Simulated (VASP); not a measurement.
Here is a VASP 6.6.1 calculation.

The input INCAR:

```
PREC = Accurate
ENCUT = 520
EDIFF = 1E-6
ISMEAR = 0
SIGMA = 0.1
LREAL = Auto
LASPH = True
NELM = 60
ALGO = Normal
ISIF = 2
LWAVE = False
LCHARG = False
LDIPOL = True
IDIPOL = 3
DIPOL = 0.5 0.5 0.296
GGA = PE
NBANDS = 44
```

KPOINTS

```
regular mesh
0
Gamma
  5 3 1
```

The input POSCAR:

```
Al9H
1.0
    5.7086446660      0.0000000000      0.0000000000
   -1.4271611665      9.7033329366      0.0000000000
    0.0000000000      0.0000000000     22.7902708839
Al H
18 2
Direct
    0.2662242802      0.0648971207      0.1755134908
    0.7662242802      0.0648971207      0.1755134908
    0.3354843969      0.3419375876      0.2192156219
    0.8354843969      0.3419375876      0.2192156219
    0.1493364202      0.5973456810      0.2279560482
    0.6493364202      0.5973456810      0.2279560482
    0.4631884436      0.8527537744      0.2366964744
    0.9631884436      0.8527537744      0.2366964744
    0.0319869115      0.1277383811      0.2808269846
    0.5319869115      0.1277383811      0.2808269846
    0.0997952748      0.4042696946      0.3301089530
    0.5997952748      0.4042696946      0.3301089530
    0.4144272444      0.6597110304      0.3369829646
    0.9144272444      0.6597110304      0.3369829646
    0.2263180843      0.9111292163      0.3449343063
    0.7263180843      0.9111292163      0.3449343063
    0.2962616061      0.1814597108      0.3857027821
    0.7962616061      0.1814597108      0.3857027821
    0.6062804321      0.3107420763      0.4194891291
    0.6062804321      0.5386236822      0.4194891291
```

Potentials or basis: VASP PAW PBE potentials, release 64 (Al, H).

Run with:

```bash
$ cat potpaw_PBE.64/Al/POTCAR potpaw_PBE.64/H/POTCAR > POTCAR
$ mpirun -np 1 vasp_std > vasp.out
```

(1) Predict the band gap on the k mesh.

(2) What does it give for the largest force?

Results:

(1) zero (bands 28 and 29 overlap by 0.49 eV).

(2) 1.319 eV/Å.

The PBE single point behind this (20 atoms in its input) needed 37 min of wall time on one MPI rank of Intel Xeon 8259CL. The host was shared, so the time is rough.
